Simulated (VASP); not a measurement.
# WS2Cl in VASP: single point with PBE+D3(BJ)

Aim: the single point of WS2Cl with PBE+D3(BJ).

All numbers are computed with VASP 6.6.1; they aren't measurements. Logs are shortened: lines on timing, memory, paths and dates and some standing lists are left out, and cuts for length are marked.

## (1) The cell of the first run

The cell holds a slab with vacuum, 4 atoms: a = 3.169 Å, b = 3.169 Å, c = 18.686 Å, α = 90.00°, β = 90.00°, γ = 120.00°.

## (2) Single point, PBE+D3(BJ), collinear spin

The input, INCAR:

```
ALGO = Normal
DIPOL = 0.5 0.5 0.353
EDIFF = 1E-6
ENCUT = 400
GGA = PE
GGA_COMPAT = F
IDIPOL = 3
ISIF = 2
ISMEAR = 0
ISPIN = 2
IVDW = 12
LASPH = T
LCHARG = F
LDIPOL = T
LMAXMIX = 4
LORBIT = 11
LREAL = F
LWAVE = F
MAGMOM = 0 0 0 1
NBANDS = 28
NELM = 200
NELMDL = -8
PREC = Accurate
SIGMA = 0.1
```

The input, KPOINTS:

```
k-points
0
Gamma
  9 9 1
```

The input, POSCAR:

```
WS2Cl
1.0
    3.1686761383      0.0000000000      0.0000000000
   -1.5843380691      2.7441540321      0.0000000000
    0.0000000000      0.0000000000     18.6857339950
W S Cl
1 2 1
Direct
    0.0000000000      0.0000000000      0.2993121383
    0.3333333333      0.6666666667      0.3845572241
    0.6666666667      0.3333333333      0.2140670525
    0.5000000000      1.3333333333      0.5123888623
```

Potentials or basis: VASP PAW PBE potentials, release 64 (W_sv, S, Cl).

Run with:

```
$ cat potpaw_PBE.64/W_sv/POTCAR potpaw_PBE.64/S/POTCAR potpaw_PBE.64/Cl/POTCAR > POTCAR
$ mpirun -np 1 vasp_std > vasp.out
```

OUTCAR:

```text
EDIFF = 1E-6
   ENCUT = 400
   GGA = PE
   ISIF = 2
   ISMEAR = 0
   ISPIN = 2
   IVDW = 12
   LASPH = T
   LORBIT = 11
   LREAL = F
   NELM = 200
   NELMDL = -8
   PREC = Accurate
 IVDW          = 12

 ion  position               nearest neighbor table
   1  0.000  0.000  0.299-   2 2.43   3 2.43   2 2.43   3 2.43   2 2.43   3 2.43
   2  0.333  0.667  0.385-   1 2.43   1 2.43   1 2.43
   3  0.667  0.333  0.214-   1 2.43   1 2.43   1 2.43
   4  0.500  0.333  0.512-

  LATTYP: Found a hexagonal cell.
 ALAT       =     3.1686761383
 C/A-ratio  =     5.8970160343

  Lattice vectors:

 A1 = (   3.1686761383,   0.0000000000,   0.0000000000)
 A2 = (  -1.5843380691,   2.7441540321,   0.0000000000)
 A3 = (   0.0000000000,   0.0000000000,  18.6857339950)

Analysis of symmetry for initial positions (statically):
=====================================================================
 Subroutine PRICEL returns:
 Original cell was already a primitive cell.

 Routine SETGRP: Setting up the symmetry group for a
 hexagonal supercell.

 Subroutine GETGRP returns: Found  1 space group operations
 (whereof  1 operations were pure point group operations)
 out of a pool of 24 trial point group operations.

The static configuration has the point symmetry C_1 .

Analysis of symmetry for dynamics (positions and initial velocities):
=====================================================================
 Subroutine PRICEL returns:
 Original cell was already a primitive cell.

 Routine SETGRP: Setting up the symmetry group for a
 hexagonal supercell.

 Subroutine GETGRP returns: Found  1 space group operations
 (whereof  1 operations were pure point group operations)
 out of a pool of 24 trial point group operations.

The dynamic configuration has the point symmetry C_1 .

Analysis of structural, dynamic, and magnetic symmetry:
=====================================================================
 Subroutine PRICEL returns:
 Original cell was already a primitive cell.

 Routine SETGRP: Setting up the symmetry group for a
 hexagonal supercell.

 Subroutine GETGRP returns: Found  1 space group operations
 (whereof  1 operations were pure point group operations)
 out of a pool of 24 trial point group operations.

[... 134 lines left out ...]
   LRPA    =     F    only Hartree local field effects (RPA)
 spin polarized calculation
 Gauss-broadening in eV      SIGMA  =   0.10
  energy-cutoff  :      400.00
  volume of cell :      162.48
 maximum number of plane-waves:      2971
 NGX is ok and might be reduce to    24
   NGX = 11   NGY = 11   NGZ = 61

 dipolmoment           0.000000      0.000000     -0.065686 electrons x Angstroem

 number of electron      32.9999997 magnetization       0.0009784

 number of electron      32.9999997 magnetization      -0.0003553

 dipolmoment           0.000000      0.000000      0.125482 electrons x Angstroem

 Free energy of the ion-electron system (eV)
  ---------------------------------------------------
  ext. energy  EPLUGINS =         0.00000000
  ---------------------------------------------------
  free energy    TOTEN  =       -23.93421843 eV

  energy without entropy =      -23.92098511  energy(sigma->0) =      -23.92760177

 E-fermi :  -0.6898     XC(G=0):  -5.3473

 val. band max:       -0.7232085655   @ k =   0.1111   0.0000   0.0000
 cond. band min:      -0.6746575717   @ k =   0.4444   0.3333   0.0000
 fundamental gap:      0.0485509938
 Fermi energy:        -0.6897739600

 spin component 1

 k-point     1 :       0.0000    0.0000    0.0000
  band No.  band energies     occupation
      1     -75.5033      1.00000
      2     -39.6691      1.00000
      3     -39.6168      1.00000
      4     -39.6138      1.00000
      5     -16.1781      1.00000
      6     -15.1645      1.00000
[... 733 lines left out ...]
     27       8.9846      0.00000
     28       9.1503      0.00000

 [... further k-points ...]

 spin component 2

 k-point     1 :       0.0000    0.0000    0.0000
  band No.  band energies     occupation
      1     -75.5033      1.00000
      2     -39.6691      1.00000
      3     -39.6168      1.00000
      4     -39.6138      1.00000
      5     -16.1781      1.00000
      6     -15.1648      1.00000
[... 733 lines left out ...]
     27       8.9905      0.00000
     28       9.1600      0.00000

 [... further k-points ...]

------------------------ aborting loop because EDIFF is reached ----------------------------------------

 vacuum level on the upper side and lower side of the slab       (xc-potential included)         1.260        -1.267

 Edisp (eV)   -1.23942

 E8    (eV) :    -0.5328

  FORCE on cell =-STRESS in cart. coord.  units (eV):
  Direction    XX          YY          ZZ          XY          YZ          ZX
  --------------------------------------------------------------------------------------
  -------------------------------------------------------------------------------------
  Total      -0.12730    -0.23575    -0.37988    -0.22372    -0.15878     0.59132
  in kB      -1.25531    -2.32473    -3.74598    -2.20609    -1.56567     5.83095
  external pressure =       -2.44 kB  Pullay stress =        0.00 kB

 VOLUME and BASIS-vectors are now :
 -----------------------------------------------------------------------------
  energy-cutoff  :      400.00
  volume of cell :      162.48
      direct lattice vectors                 reciprocal lattice vectors
     3.168676138  0.000000000  0.000000000     0.315589210  0.182205515  0.000000000
    -1.584338069  2.744154032  0.000000000     0.000000000  0.364411031  0.000000000
     0.000000000  0.000000000 18.685733995     0.000000000  0.000000000  0.053516763

 POSITION                                       TOTAL-FORCE (eV/Angst)
 -----------------------------------------------------------------------------------
      0.00000      0.00000      5.59287        -0.196532      0.079749      0.008159
     -0.00000      1.82944      7.18573         0.021163     -0.003559     -0.131070
      1.58434      0.91472      4.00000         0.025100     -0.026892      0.111085
      1.05623      0.91472      9.57436         0.150270     -0.049297      0.011827
 -----------------------------------------------------------------------------------
    total drift:                                0.000037     -0.000035     -0.000304

  FREE ENERGIE OF THE ION-ELECTRON SYSTEM (eV)
  ---------------------------------------------------
  free  energy   TOTEN  =       -25.1736363353 eV

  energy  without entropy=      -25.1604030189  energy(sigma->0) =      -25.16701968

 vacuum level on the upper side and lower side of the slab         6.755         4.186

 total charge

# of ion       s       p       d       tot
------------------------------------------
    1        2.325   6.321   3.341  11.987
    2        1.393   2.255   0.000   3.648
    3        1.362   2.342   0.000   3.704
    4        1.630   3.319   0.000   4.949
--------------------------------------------------
tot          6.710  14.237   3.341  24.288

 magnetization (x)

# of ion       s       p       d       tot
------------------------------------------
    1       -0.000  -0.000  -0.000  -0.000
    2        0.000   0.000   0.000   0.000
    3        0.000   0.000   0.000   0.000
    4        0.000  -0.000   0.000  -0.000
--------------------------------------------------
tot          0.000  -0.000  -0.000  -0.000
```

stdout:

```text
POSCAR found type information on POSCAR W S Cl
 POSCAR found :  3 types and       4 ions
 scaLAPACK will be used
 LDA part: xc-table for (Slater+PW92), standard interpolation
 POSCAR, INCAR and KPOINTS ok, starting setup
 FFT: planning ... GRIDC
 FFT: planning ... GRID_SOFT
 FFT: planning ... GRID
 WAVECAR not read
 entering main loop
```

Run time: 12 min. Hardware: 1 thread of Intel Xeon Platinum 8559C (Emerald Rapids), shared host; peak memory 0.47 GiB.

Results:

```
Free energy                                           : -25.1736 eV
Largest force                                         : 0.212 eV/Å
Net moment                                            : 0.00 μB per cell
Valence electrons inside the program's atomic spheres : W 11.99; S 3.65, 3.70; Cl 4.95
Dispersion energy per atom                            : -0.310 eV
```

Forces in eV/Å, atoms in the order of the input:
```
W   -0.197  0.080  0.008
S    0.021 -0.004 -0.131
S    0.025 -0.027  0.111
Cl   0.150 -0.049  0.012
```

Levels at points of the mesh, in eV from the Fermi level:
Spin up:
```tsv
k point	band 14	band 15	band 16	band 17	band 18	band 19	band 20	band 21
(0.00, 0.00, 0.00)	-0.60	-0.36	-0.29	0.04	0.55	0.57	3.59	3.61
```
Spin down:
```
           k point  band 15  band 16  band 17  band 18  band 19  band 20
(0.00, 0.00, 0.00)    -0.36    -0.29     0.04     0.55     0.57     3.59
```

Caveat: spin-orbit coupling is left out, which moves the levels of the heavy elements.
